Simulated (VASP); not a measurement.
# NaI (Fm-3m) in VASP: dielectric tensor with r2SCAN

Aim: the dielectric tensor of NaI with r2SCAN.

Everything below comes from runs of VASP 6.6.1. Logs are shortened: lines on timing, memory, paths and dates and some standing lists are left out, and cuts for length are marked.

### Step 1. The cell of the first run

Symmetry: Fm-3m, No. 225, cubic system. The conventional cell has a = 6.459 Å, b = 6.459 Å, c = 6.459 Å, α = 90.00°, β = 90.00°, γ = 90.00°. Within 4.2 Å of Na (site symmetry m-3m) lie 6 I at 3.23 Å. I (site symmetry m-3m) has 6 Na at 3.23 Å within 4.2 Å.

### Step 2. Dielectric tensor, r2SCAN

Contents of INCAR:

```
SYSTEM = NaI
PREC = Accurate
ENCUT = 520
EDIFF = 1E-8
ISMEAR = 0
SIGMA = 0.01
LREAL = .FALSE.
LASPH = .TRUE.
NELM = 80
ALGO = Normal
ISIF = 2
LWAVE = .FALSE.
LCHARG = .FALSE.
METAGGA = R2SCAN
LMIXTAU = .TRUE.
LCALCEPS = .TRUE.
```

Contents of KPOINTS:

```
Automatic mesh
0
G
  6 6 6
  0 0 0
```

Contents of POSCAR:

```
NaI
1.0
    0.0000000000      3.2297205588      3.2297205588
    3.2297205588      0.0000000000      3.2297205588
    3.2297205588      3.2297205588      0.0000000000
Na I
1 1
Direct
    0.0000000000      0.0000000000      0.0000000000
    0.5000000000      0.5000000000      0.5000000000
```

Potentials or basis: VASP PAW PBE potentials, release 64 (Na_pv, I).

Run with:

```
cat potpaw_PBE.64/Na_pv/POTCAR potpaw_PBE.64/I/POTCAR > POTCAR
mpirun -np 1 vasp_std > vasp.out
```

OUTCAR:

```text
SYSTEM = NaI
   PREC = Accurate
   ENCUT = 520
   EDIFF = 1E-8
   ISMEAR = 0
   LREAL = .FALSE.
   LASPH = .TRUE.
   NELM = 80
   ISIF = 2
   METAGGA = R2SCAN

 ion  position               nearest neighbor table
   1  0.000  0.000  0.000-
   2  0.500  0.500  0.500-

  LATTYP: Found a face centered cubic cell.
 ALAT       =     6.4594411176

  Lattice vectors:

 A1 = (   0.0000000000,   3.2297205588,   3.2297205588)
 A2 = (   3.2297205588,   0.0000000000,   3.2297205588)
 A3 = (   3.2297205588,   3.2297205588,   0.0000000000)

Analysis of symmetry for initial positions (statically):
=====================================================================
 Subroutine PRICEL returns:
 Original cell was already a primitive cell.

 Routine SETGRP: Setting up the symmetry group for a
 face centered cubic supercell.

 Subroutine GETGRP returns: Found 48 space group operations
 (whereof 48 operations were pure point group operations)
 out of a pool of 48 trial point group operations.

The static configuration has the point symmetry O_h .

Analysis of symmetry for dynamics (positions and initial velocities):
=====================================================================
 Subroutine PRICEL returns:
 Original cell was already a primitive cell.

 Routine SETGRP: Setting up the symmetry group for a
 face centered cubic supercell.

 Subroutine GETGRP returns: Found 48 space group operations
 (whereof 48 operations were pure point group operations)
 out of a pool of 48 trial point group operations.

The dynamic configuration has the point symmetry O_h .

 Subroutine INISYM returns: Found 48 space group operations
 (whereof 48 operations are pure point group operations),
 and found     1 'primitive' translations

----------------------------------------------------------------------------------------

                                     Primitive cell

  volume of cell :      67.3790

  direct lattice vectors                    reciprocal lattice vectors
     0.000000000  3.229720559  3.229720559    -0.154812155  0.154812155  0.154812155
     3.229720559  0.000000000  3.229720559     0.154812155 -0.154812155  0.154812155
     3.229720559  3.229720559  0.000000000     0.154812155  0.154812155 -0.154812155

  length of vectors
     4.567514617  4.567514617  4.567514617     0.268142518  0.268142518  0.268142518

  position of ions in fractional coordinates (direct lattice)
     0.000000000  0.000000000  0.000000000
     0.500000000  0.500000000  0.500000000

  ion indices of the primitive-cell ions
   primitive index   ion index
                 1           1
                 2           2

----------------------------------------------------------------------------------------

 KPOINTS: Automatic mesh

Automatic generation of k-mesh.
 Grid dimensions read from file:
 generate k-points for:    6    6    6

 Generating k-lattice:

  Cartesian coordinates                     Fractional coordinates (reciprocal lattice)
    -0.025802026  0.025802026  0.025802026     0.166666667  0.000000000  0.000000000
     0.025802026 -0.025802026  0.025802026     0.000000000  0.166666667  0.000000000
     0.025802026  0.025802026 -0.025802026     0.000000000  0.000000000  0.166666667

  Length of vectors
     0.044690420  0.044690420  0.044690420

  Shift w.r.t. Gamma in fractional coordinates (k-lattice)
     0.000000000  0.000000000  0.000000000

 Subroutine IBZKPT returns following result:
 ===========================================

 Found     16 irreducible k-points:

 Following reciprocal coordinates:
            Coordinates               Weight
[... 24 lines left out ...]
 SYSTEM =  NaI
   PREC   = accura    normal or accurate (medium, high low for compatibility)
   ISTART =      0    job   : 0-new  1-cont  2-samecut
   ICHARG =      2    charge: 1-file 2-atom 10-const
   ISPIN  =      1    spin polarized calculation?
   LNONCOLLINEAR =      F non collinear calculations
   LSORBIT =      F    spin-orbit coupling
   LASPH  =      T    aspherical Exc in radial PAW
   ENCUT  =  520.0 eV  38.22 Ry    6.18 a.u.   8.49  8.49  8.49*2*pi/ulx,y,z
   NELM   =     80;   NELMIN=  2; NELMDL= -5     # of ELM steps
   EDIFF  = 0.1E-07   stopping-criterion for ELM
   LREAL  =      F    real-space projection
   EDIFFG = 0.1E-06   stopping-criterion for IOM
   NSW    =      0    number of steps for IOM
   IBRION =     -1    ionic relax: 0-MD 1-quasi-New 2-CG
   NFREE  =      0    steps in history (QN), initial steepest desc. (CG)
   ISIF   =      2    stress and relaxation
   ISYM   =      2    0-nonsym 1-usesym 2-fastsym
   POTIM  = 0.5000    time-step for ionic-motion
   TEBEG  =    0.0;   TEEND  =   0.0 temperature during run
   PSTRESS=    0.0 pullay stress
   NELECT =      14.0000    total number of electrons
   NUPDOWN=      -1.0000    fix difference up-down
   EMIN   =  10.00;   EMAX   =-10.00  energy-range for DOS
   EFERMI =   0.00;   METHOD = LEGACY
   ISMEAR =     0;   SIGMA  =   0.01  broadening in eV -4-tet -1-fermi 0-gaus
   EFERMI_NEDOS =   21; number of points for ismear=-14 and -15
   IALGO  =     38    algorithm
   IMIX   =      4    mixing-type and parameters
     AMIX     =   0.40;   BMIX     =  1.00
     AMIX_MAG =   1.60;   BMIX_MAG =  1.00
  volume/ion in A,a.u.               =      33.69       227.35
  Fermi-wavevector in a.u.,A,eV,Ry     =   0.969637  1.832348 12.792145  0.940196
  Thomas-Fermi vector in A             =   2.099706
   LORBIT       =      0    0 simple, 1 ext, 2 COOP (PROOUT), +10 PAW based schemes
   METAGGA = R2SCAN    functional components
   LHFCALC =     F    Hartree Fock is set to
   AEXX    =    0.0000 exact exchange contribution
   IVDW    =     0    specifies the selected vdW correction
   LEPSILON=     F    determine dielectric tensor
   LRPA    =     F    only Hartree local field effects (RPA)
   LRPA       =     F
 non-spin polarized calculation
 Gauss-broadening in eV      SIGMA  =   0.01
  energy-cutoff  :      520.00
  volume of cell :       67.38
 maximum number of plane-waves:      1837
 NGX is ok and might be reduce to    36

 Total electronic dipole moment: p[elc]=(    -0.00000     0.00000     0.00000 ) |e| Angst

 Total electronic dipole moment: p[elc]=(    -0.00000    -0.00000    -0.00000 ) |e| Angst

 number of electron      13.9999994 magnetization

 Free energy of the ion-electron system (eV)
  ---------------------------------------------------
  ext. energy  EPLUGINS =         0.00000000
  ---------------------------------------------------
  free energy    TOTEN  =       -31.08580403 eV

  energy without entropy =      -31.08580403  energy(sigma->0) =      -31.08580403

 E-fermi :   0.5990     XC(G=0):  -8.0952

 val. band max:        0.5234559211   @ k =   0.0000   0.0000   0.0000
 cond. band min:   10000.0000000000   @ k =   0.0000   0.0000   0.0000
 fundamental gap:   9999.4765440789
 Fermi energy:         0.5990182863

 k-point     1 :       0.0000    0.0000    0.0000
  band No.  band energies     occupation
      1     -22.7213      2.00000
      2     -22.7210      2.00000
      3     -22.7210      2.00000
      4     -10.8386      2.00000
      5       0.5234      2.00000
      6       0.5234      2.00000
      7       0.5235      2.00000
      8   10000.0000      0.00000
      9   10000.0000      0.00000
     10   10000.0000      0.00000
     11   10000.0000      0.00000
[... 309 lines left out ...]
 k-point    24 :       0.0000    0.3333    0.1667
  band No.  band energies     occupation
      1     -22.7240      2.00000
      2     -22.7219      2.00000
      3     -22.7216      2.00000
      4     -10.5966      2.00000
      5      -0.9520      2.00000
      6       0.0976      2.00000
      7       0.1347      2.00000
      8   10000.0000      0.00000
      9   10000.0000      0.00000
     10   10000.0000      0.00000
     11   10000.0000      0.00000

 [... further k-points ...]

------------------------ aborting loop because EDIFF is reached ----------------------------------------

            Ionic dipole moment: p[ion]=(   -22.60804   -22.60804   -22.60804 ) |e| Angst

 Total electronic dipole moment: p[elc]=(     0.00000     0.00000     0.00799 ) |e| Angst

 MACROSCOPIC STATIC DIELECTRIC TENSOR (including local field effects)
 ------------------------------------------------------
           3.145235     0.000000    -0.000000
           0.000000     3.145235     0.000000
          -0.000000     0.000000     3.145235
 ------------------------------------------------------

 PIEZOELECTRIC TENSOR (including local field effects) (e Angst)
          XX          YY          ZZ          XY          YZ          ZX
  --------------------------------------------------------------------------------
  x     0.00000     0.00000     0.00000     0.00000     0.00000     0.00000
  y     0.00000     0.00000     0.00000     0.00000     0.00000     0.00000
  z     0.00000     0.00000     0.00000     0.00000     0.00000     0.00000

 PIEZOELECTRIC TENSOR (including local field effects) (C/m^2)
          XX          YY          ZZ          XY          YZ          ZX
  --------------------------------------------------------------------------------
  x     0.00000     0.00000     0.00000     0.00000     0.00000     0.00000
  y     0.00000     0.00000     0.00000     0.00000     0.00000     0.00000
  z     0.00000     0.00000     0.00000     0.00000     0.00000     0.00000

 BORN EFFECTIVE CHARGES (including local field effects) (in |e|, cummulative output)
 ---------------------------------------------------------------------------------
 ion    1
    1     1.14696    -0.00000    -0.00000
    2    -0.00000     1.14696     0.00000
    3    -0.00000    -0.00000     1.14696
 ion    2
    1    -1.14696     0.00000     0.00000
    2     0.00000    -1.14696     0.00000
    3     0.00000     0.00000    -1.14696

  FORCE on cell =-STRESS in cart. coord.  units (eV):
  Direction    XX          YY          ZZ          XY          YZ          ZX
  --------------------------------------------------------------------------------------
  -------------------------------------------------------------------------------------
  Total       -0.0326961     -0.0326961     -0.0326961      0.0000000      0.0000000     -0.0000000
  in kB       -0.7774677     -0.7774677     -0.7774677      0.0000000      0.0000000     -0.0000000
  external PRESSURE =      -0.7774677 kB  Pullay stress =       0.0000000 kB

 VOLUME and BASIS-vectors are now :
 -----------------------------------------------------------------------------
  energy-cutoff  :      520.00
  volume of cell :       67.38
      direct lattice vectors                 reciprocal lattice vectors
     0.000000000  3.229720559  3.229720559    -0.154812155  0.154812155  0.154812155
     3.229720559  0.000000000  3.229720559     0.154812155 -0.154812155  0.154812155
     3.229720559  3.229720559  0.000000000     0.154812155  0.154812155 -0.154812155

 POSITION                                       TOTAL-FORCE (eV/Angst)
 -----------------------------------------------------------------------------------
      0.00000      0.00000      0.00000        -0.000000     -0.000000      0.000000
      3.22972      3.22972      3.22972         0.000000      0.000000     -0.000000
 -----------------------------------------------------------------------------------
    total drift:                                0.000000      0.000000      0.000000

  FREE ENERGIE OF THE ION-ELECTRON SYSTEM (eV)
  ---------------------------------------------------
  free  energy   TOTEN  =       -31.0858040314 eV

  energy  without entropy=      -31.0858040314  energy(sigma->0) =      -31.08580403
```

It took 55 min on 1 thread of Intel Xeon 8259CL, shared host; peak memory 0.42 GiB.

What came out:

| Property | Result |
| --- | --- |
| Band gap on the k mesh | 4.46 eV |
| Electronic dielectric tensor (diagonal) | 3.15 |
| Born charges (mean of the diagonal) | Na +1.15; I -1.15 e |

Electronic dielectric tensor:
```
3.15 0.00 0.00
0.00 3.15 0.00
0.00 0.00 3.15
```

Born effective charge tensors (e):
atom 1, Na
```
1.15 0.00 0.00
0.00 1.15 0.00
0.00 0.00 1.15
```
atom 2, I
```
-1.15  0.00  0.00
 0.00 -1.15  0.00
 0.00  0.00 -1.15
```

Dipole moments of the cell (e·Å, modulo the quantum): ionic -22.608, -22.608, -22.608; electronic 0.000, 0.000, 0.008

Caveat: the PAW data sets were made with another functional, which shifts forces and pressure a little; spin-orbit coupling is left out, which moves the levels of the heavy elements.

The gap in the log of VASP goes by the Fermi energy; the results here count the filled bands.